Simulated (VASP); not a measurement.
# SnO2 in VASP: further runs

SnO2 is run at these levels: PBE, r2SCAN; tasks: single point.

Everything below comes from runs of VASP 6.6.1. Logs are shortened: lines on timing, memory, paths and dates and some standing lists are left out, and cuts for length are marked.

### 1 The cell of the first run

The cell holds a slab with vacuum, 3 atoms: a = 3.062 Å, b = 3.062 Å, c = 28.886 Å, α = 90.00°, β = 90.00°, γ = 120.00°.

### 2 Single point, PBE

Input file INCAR:

```
PREC     = Accurate       # precision mode
ENCUT    = 520            # plane-wave cutoff, eV
EDIFF    = 1E-6           # SCF threshold, eV
ISMEAR   = 0              # smearing method
SIGMA    = 0.01           # smearing width, eV
LREAL    = False          # projectors in reciprocal space
LASPH    = True           # aspherical terms in the spheres
NELM     = 100            # most SCF steps
ALGO     = Normal         # electronic algorithm
ISIF     = 2              # what is computed and relaxed
LWAVE    = False          # write WAVECAR
LCHARG   = False          # write CHGCAR
LDIPOL   = True         
IDIPOL   = 3            
DIPOL    = 0.5 0.5 0.312
GGA      = PE             # functional
NBANDS   = 20             # bands
```

Input file KPOINTS:

```
regular mesh
0
Gamma
  9 9 1
```

Input file POSCAR:

```
SnO2
1.0
    3.0620983143      0.0000000000      0.0000000000
   -1.5310491572      2.6518549290      0.0000000000
    0.0000000000      0.0000000000     28.8864204808
Sn O
1 2
Direct
    0.3333333333      0.6666666667      0.3115650832
    0.6666666667      0.3333333333      0.3533667837
    0.6666666667      0.3333333333      0.2697633827
```

Potentials or basis: VASP PAW PBE potentials, release 64 (Sn_d, O).

Launch:

```console
> cat potpaw_PBE.64/Sn_d/POTCAR potpaw_PBE.64/O/POTCAR > POTCAR
> mpirun -np 1 vasp_std > vasp.out
```

OUTCAR:

```text
PREC = Accurate
   ENCUT = 520
   EDIFF = 1E-6
   ISMEAR = 0
   LREAL = False
   LASPH = True
   NELM = 100
   ISIF = 2
   GGA = PE

 ion  position               nearest neighbor table
   1  0.333  0.667  0.312-   2 2.14   3 2.14   2 2.14   3 2.14   2 2.14   3 2.14
   2  0.667  0.333  0.353-   1 2.14   1 2.14   1 2.14
   3  0.667  0.333  0.270-   1 2.14   1 2.14   1 2.14

  LATTYP: Found a hexagonal cell.
 ALAT       =     3.0620983143
 C/A-ratio  =     9.4335378932

  Lattice vectors:

 A1 = (   3.0620983143,   0.0000000000,   0.0000000000)
 A2 = (  -1.5310491572,   2.6518549290,   0.0000000000)
 A3 = (   0.0000000000,   0.0000000000,  28.8864204808)

Analysis of symmetry for initial positions (statically):
=====================================================================
 Subroutine PRICEL returns:
 Original cell was already a primitive cell.

 Routine SETGRP: Setting up the symmetry group for a
 hexagonal supercell.

 Subroutine GETGRP returns: Found 12 space group operations
 (whereof  6 operations were pure point group operations)
 out of a pool of 24 trial point group operations.

The static configuration has the point symmetry C_3v.
 The point group associated with its full space group is D_3h.

Analysis of symmetry for dynamics (positions and initial velocities):
=====================================================================
 Subroutine PRICEL returns:
 Original cell was already a primitive cell.

 Routine SETGRP: Setting up the symmetry group for a
 hexagonal supercell.

 Subroutine GETGRP returns: Found 12 space group operations
 (whereof  6 operations were pure point group operations)
 out of a pool of 24 trial point group operations.

The dynamic configuration has the point symmetry C_3v.
 The point group associated with its full space group is D_3h.

 Subroutine INISYM returns: Found 12 space group operations
 (whereof  6 operations are pure point group operations),
 and found     1 'primitive' translations

----------------------------------------------------------------------------------------

                                     Primitive cell

  volume of cell :     234.5647

  direct lattice vectors                    reciprocal lattice vectors
     3.062098314  0.000000000  0.000000000     0.326573446  0.188547267  0.000000000
    -1.531049157  2.651854929  0.000000000     0.000000000  0.377094534  0.000000000
     0.000000000  0.000000000 28.886420481     0.000000000  0.000000000  0.034618343

  length of vectors
     3.062098314  3.062098314 28.886420481     0.377094534  0.377094534  0.034618343

  position of ions in fractional coordinates (direct lattice)
     0.333333333  0.666666667  0.311565083
     0.666666667  0.333333333  0.353366784
     0.666666667  0.333333333  0.269763383

  ion indices of the primitive-cell ions
   primitive index   ion index
                 1           1
                 2           2
                 3           3

----------------------------------------------------------------------------------------

 KPOINTS: regular mesh

Automatic generation of k-mesh.
 Grid dimensions read from file:
 generate k-points for:    9    9    1

 Generating k-lattice:

  Cartesian coordinates                     Fractional coordinates (reciprocal lattice)
     0.036285938  0.020949696  0.000000000     0.111111111  0.000000000  0.000000000
     0.000000000  0.041899393  0.000000000     0.000000000  0.111111111  0.000000000
     0.000000000  0.000000000  0.034618343     0.000000000  0.000000000  1.000000000

  Length of vectors
     0.041899393  0.041899393  0.034618343

  Shift w.r.t. Gamma in fractional coordinates (k-lattice)
     0.000000000  0.000000000  0.000000000

 Subroutine IBZKPT returns following result:
 ===========================================

 Found     12 irreducible k-points:

 Following reciprocal coordinates:
            Coordinates               Weight
  0.000000  0.000000  0.000000      1.000000
  0.111111  0.000000  0.000000      6.000000
  0.222222  0.000000  0.000000      6.000000
  0.333333 -0.000000  0.000000      6.000000
  0.444444  0.000000  0.000000      6.000000
  0.111111  0.111111  0.000000      6.000000
  0.222222  0.111111  0.000000     12.000000
  0.333333  0.111111  0.000000     12.000000
  0.444444  0.111111  0.000000      6.000000
  0.222222  0.222222  0.000000      6.000000
  0.333333  0.222222  0.000000     12.000000
  0.333333  0.333333  0.000000      2.000000
   k-points           NKPTS =     12   k-points in BZ     NKDIM =     12   number of bands    NBANDS=     20
   number of dos      NEDOS =    301   number of ions     NIONS =      3
   total plane-waves  NPLWV = 124416
   dimension x,y,z NGX =    24 NGY =   24 NGZ =  216
   dimension x,y,z NGXF=    48 NGYF=   48 NGZF=  432
   ions per type =               1   2
   NGX,Y,Z   is equivalent  to a cutoff of  13.03, 13.03, 12.43 a.u.
   NGXF,Y,Z  is equivalent  to a cutoff of  26.06, 26.06, 24.86 a.u.
 SYSTEM =  unknown system
   PREC   = accura    normal or accurate (medium, high low for compatibility)
   ISTART =      0    job   : 0-new  1-cont  2-samecut
   ICHARG =      2    charge: 1-file 2-atom 10-const
   ISPIN  =      1    spin polarized calculation?
   LNONCOLLINEAR =      F non collinear calculations
   LSORBIT =      F    spin-orbit coupling
   LASPH  =      T    aspherical Exc in radial PAW
   ENCUT  =  520.0 eV  38.22 Ry    6.18 a.u.   5.69  5.69 53.71*2*pi/ulx,y,z
   NELM   =    100;   NELMIN=  2; NELMDL= -5     # of ELM steps
   EDIFF  = 0.1E-05   stopping-criterion for ELM
   LREAL  =      F    real-space projection
   EDIFFG = 0.1E-04   stopping-criterion for IOM
   NSW    =      0    number of steps for IOM
   IBRION =     -1    ionic relax: 0-MD 1-quasi-New 2-CG
   NFREE  =      0    steps in history (QN), initial steepest desc. (CG)
   ISIF   =      2    stress and relaxation
   ISYM   =      2    0-nonsym 1-usesym 2-fastsym
   POTIM  = 0.5000    time-step for ionic-motion
   TEBEG  =    0.0;   TEEND  =   0.0 temperature during run
   PSTRESS=    0.0 pullay stress
   NELECT =      26.0000    total number of electrons
   NUPDOWN=      -1.0000    fix difference up-down
   EMIN   =  10.00;   EMAX   =-10.00  energy-range for DOS
   EFERMI =   0.00;   METHOD = LEGACY
   ISMEAR =     0;   SIGMA  =   0.01  broadening in eV -4-tet -1-fermi 0-gaus
   EFERMI_NEDOS =   21; number of points for ismear=-14 and -15
   IALGO  =     38    algorithm
   IMIX   =      4    mixing-type and parameters
     AMIX     =   0.40;   BMIX     =  1.00
     AMIX_MAG =   1.60;   BMIX_MAG =  1.00
  volume/ion in A,a.u.               =      78.19       527.64
  Fermi-wavevector in a.u.,A,eV,Ry     =   0.786403  1.486086  8.414243  0.618429
  Thomas-Fermi vector in A             =   1.890934
   LORBIT       =      0    0 simple, 1 ext, 2 COOP (PROOUT), +10 PAW based schemes
   GGA     = PE    functional components
   LHFCALC =     F    Hartree Fock is set to
   AEXX    =    0.0000 exact exchange contribution
   IVDW    =     0    specifies the selected vdW correction
   LEPSILON=     F    determine dielectric tensor
   LRPA    =     F    only Hartree local field effects (RPA)
 non-spin polarized calculation
 Gauss-broadening in eV      SIGMA  =   0.01
  energy-cutoff  :      520.00
  volume of cell :      234.56
 maximum number of plane-waves:      6341
 NGX is ok and might be reduce to    24
   NGX = 11   NGY = 11   NGZ =107

 dipolmoment           0.000000      0.000000      0.000003 electrons x Angstroem

 number of electron      26.0000001 magnetization

 dipolmoment           0.000000      0.000000     -0.000002 electrons x Angstroem

 Free energy of the ion-electron system (eV)
  ---------------------------------------------------
  ext. energy  EPLUGINS =         0.00000000
  ---------------------------------------------------
  free energy    TOTEN  =       -16.68406800 eV

  energy without entropy =      -16.68406800  energy(sigma->0) =      -16.68406800

 E-fermi :  -6.1313     XC(G=0):  -2.1372

 val. band max:       -6.1786763914   @ k =   0.3333   0.3333   0.0000
 cond. band min:      -5.5420118785   @ k =   0.0000   0.0000   0.0000
 fundamental gap:      0.6366645129
 Fermi energy:        -6.1312666643

 k-point     1 :       0.0000    0.0000    0.0000
  band No.  band energies     occupation
      1     -26.9776      2.00000
      2     -26.9776      2.00000
      3     -26.9366      2.00000
      4     -26.6257      2.00000
      5     -26.6257      2.00000
      6     -24.9794      2.00000
[... 12 lines left out ...]
     19       2.7297      0.00000
     20       3.1023      0.00000

 k-point     2 :       0.1111    0.0000    0.0000
  band No.  band energies     occupation
      1     -27.0702      2.00000
      2     -26.9349      2.00000
      3     -26.8569      2.00000
      4     -26.7184      2.00000
      5     -26.6339      2.00000
      6     -24.8144      2.00000
[... 12 lines left out ...]
     19       2.9911      0.00000
     20       3.3365      0.00000

 k-point     3 :       0.2222    0.0000    0.0000
  band No.  band energies     occupation
      1     -27.2127      2.00000
      2     -26.9243      2.00000
      3     -26.8249      2.00000
      4     -26.7420      2.00000
      5     -26.6546      2.00000
      6     -24.3687      2.00000
[... 12 lines left out ...]
     19       3.3099      0.00000
     20       3.7684      0.00000

 k-point     4 :       0.3333   -0.0000    0.0000
  band No.  band energies     occupation
      1     -27.3480      2.00000
      2     -27.1229      2.00000
      3     -26.6967      2.00000
      4     -26.6781      2.00000
      5     -26.6342      2.00000
      6     -23.7926      2.00000
[... 153 lines left out ...]
 k-point    11 :       0.3333    0.2222    0.0000
  band No.  band energies     occupation
      1     -27.3125      2.00000
      2     -27.2258      2.00000
      3     -26.7686      2.00000
      4     -26.7500      2.00000
      5     -26.5629      2.00000
      6     -23.1245      2.00000
[... 12 lines left out ...]
     19       6.3742      0.00000
     20       7.2376      0.00000

 k-point    12 :       0.3333    0.3333    0.0000
  band No.  band energies     occupation
      1     -27.2738      2.00000
      2     -27.2308      2.00000
      3     -26.7990      2.00000
      4     -26.7791      2.00000
      5     -26.5699      2.00000
      6     -22.9850      2.00000
[... 12 lines left out ...]
     19       6.9509      0.00000
     20       7.4329      0.00000

------------------------ aborting loop because EDIFF is reached ----------------------------------------

 vacuum level on the upper side and lower side of the slab       (xc-potential included)        -0.138        -0.138

  FORCE on cell =-STRESS in cart. coord.  units (eV):
  Direction    XX          YY          ZZ          XY          YZ          ZX
  --------------------------------------------------------------------------------------
  -------------------------------------------------------------------------------------
  Total        1.8227679      1.8227679      1.6820129     -0.0000000      0.0000000      0.0000000
  in kB       12.4502862     12.4502862     11.4888690     -0.0000000      0.0000000      0.0000000
  external PRESSURE =      12.1298138 kB  Pullay stress =       0.0000000 kB

 VOLUME and BASIS-vectors are now :
 -----------------------------------------------------------------------------
  energy-cutoff  :      520.00
  volume of cell :      234.56
      direct lattice vectors                 reciprocal lattice vectors
     3.062098314  0.000000000  0.000000000     0.326573446  0.188547267  0.000000000
    -1.531049157  2.651854929  0.000000000     0.000000000  0.377094534  0.000000000
     0.000000000  0.000000000 28.886420481     0.000000000  0.000000000  0.034618343

 POSITION                                       TOTAL-FORCE (eV/Angst)
 -----------------------------------------------------------------------------------
     -0.00000      1.76790      9.00000         0.000000     -0.000000      0.000000
      1.53105      0.88395     10.20750        -0.000000      0.000000      0.719807
      1.53105      0.88395      7.79250         0.000000      0.000000     -0.719807
 -----------------------------------------------------------------------------------
    total drift:                               -0.000001      0.000000     -0.000046

  FREE ENERGIE OF THE ION-ELECTRON SYSTEM (eV)
  ---------------------------------------------------
  free  energy   TOTEN  =       -16.6840679975 eV

  energy  without entropy=      -16.6840679975  energy(sigma->0) =      -16.68406800

 vacuum level on the upper side and lower side of the slab         2.100         2.100
```

Run time: 66 s. Hardware: 1 thread of Intel Xeon 6975P-C (Granite Rapids), shared host; peak memory 0.34 GiB.

What came out:

| Property | Result |
| --- | --- |
| Free energy | -16.6841 eV |
| Largest force | 0.720 eV/Å |
| Band gap on the k mesh | 0.64 eV (least direct gap 1.36 eV) |

Forces in eV/Å, atoms in the order of the input:
```
Sn   0.000  0.000  0.000
O    0.000  0.000  0.720
O    0.000  0.000 -0.720
```

Caveat: spin-orbit coupling is left out, which moves the levels of the heavy elements.

[end of part 1 of 2]
